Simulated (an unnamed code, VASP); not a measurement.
# Two plane-wave programs on Si

```
CELL_PARAMETERS angstrom
2.64740 0.00000 0.00000
-1.32370 2.29271 0.00000
0.00000 0.00000 8.78387
ATOMIC_POSITIONS crystal
Si 0.00000 0.00000 0.00000
Si 0.00000 0.00000 0.50000
Si 0.33333 0.66667 0.25000
Si 0.66667 0.33333 0.75000
```

Alike in both runs: task single point; functional LDA; k mesh 15 × 15 × 4; occupations fermi-dirac, width 0.1 eV; no spin polarisation.

```csv
,VASP,unnamed code
version,VASP 6.6.1,unnamed code
potentials or method,"VASP PAW LDA potentials, release 64 (Si), cutoff 520 eV","plane waves (420 eV) with PAW, scalar-relativistic"
valence electrons in the cell,16,16
```

VASP gave:

| Item | Value |
| --- | --- |
| pressure (GPa) | 4.1 |
| traceless stress, the component that is largest in VASP (GPa) | 1.94 |

Task: Estimate the unnamed code's values.

Result: Pressure (GPa): 4.0; traceless stress, the component that is largest in VASP (GPa): 1.92.

LDA's correlation is that of Perdew and Zunger in VASP and of Perdew and Wang (1992) in the unnamed code.

Time and hardware:

|  | VASP | unnamed code |
| --- | --- | --- |
| wall time | not given | 2.7 s |
| run on | 1 core | 2 threads |
| processor | Intel Xeon Platinum 8559C (Emerald Rapids) | Arm Neoverse V1 |
| launch command | `mpirun -np 1 vasp_std > vasp.out` | not recorded |

Each time is that of a single run on a shared host, so it is rough. A run may also have computed things that aren't shown. The unnamed code was a development build. These times show the scale of the cost.
